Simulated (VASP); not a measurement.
Input of a VASP 6.6.1 run:

The input INCAR:

```
PREC = Accurate
ENCUT = 520
EDIFF = 1E-6
ISMEAR = -1
SIGMA = 0.1
LREAL = F
LASPH = T
NELM = 100
ALGO = Normal
ISIF = 2
LWAVE = F
LCHARG = T
GGA = CA
LELF = T
LVHAR = T
NBANDS = 17
```

File KPOINTS:

```
Automatic mesh
0
Gamma
  12 12 12
```

POSCAR

```
Ni
1.0
    0.0000000000      2.5631756424      2.5631756424
    2.5631756424      0.0000000000      2.5631756424
    2.5631756424      2.5631756424      0.0000000000
Ni
2
Direct
    0.1250000000      0.1250000000      0.1250000000
    0.8750000000      0.8750000000      0.8750000000
```

Potentials or basis: VASP PAW LDA potentials, release 64 (Ni).

Command:

```bash
$ cat potpaw_LDA.64/Ni/POTCAR > POTCAR
$ mpirun -np 1 vasp_std > vasp.out
```

(1) What does it give for the pressure?

(2) What does it give for the band gap on the k mesh?

Answers

(1) -10.4 GPa.

(2) zero (band 10 reaches 4.07 eV, above the bottom of band 11 at 3.78 eV).

Caveat: the run has no spin polarisation.

The LDA single point behind this (2 atoms in its input) took 15 s of wall time on one MPI rank of Intel Xeon 6975P-C (Granite Rapids). The host was shared, so the time is rough.
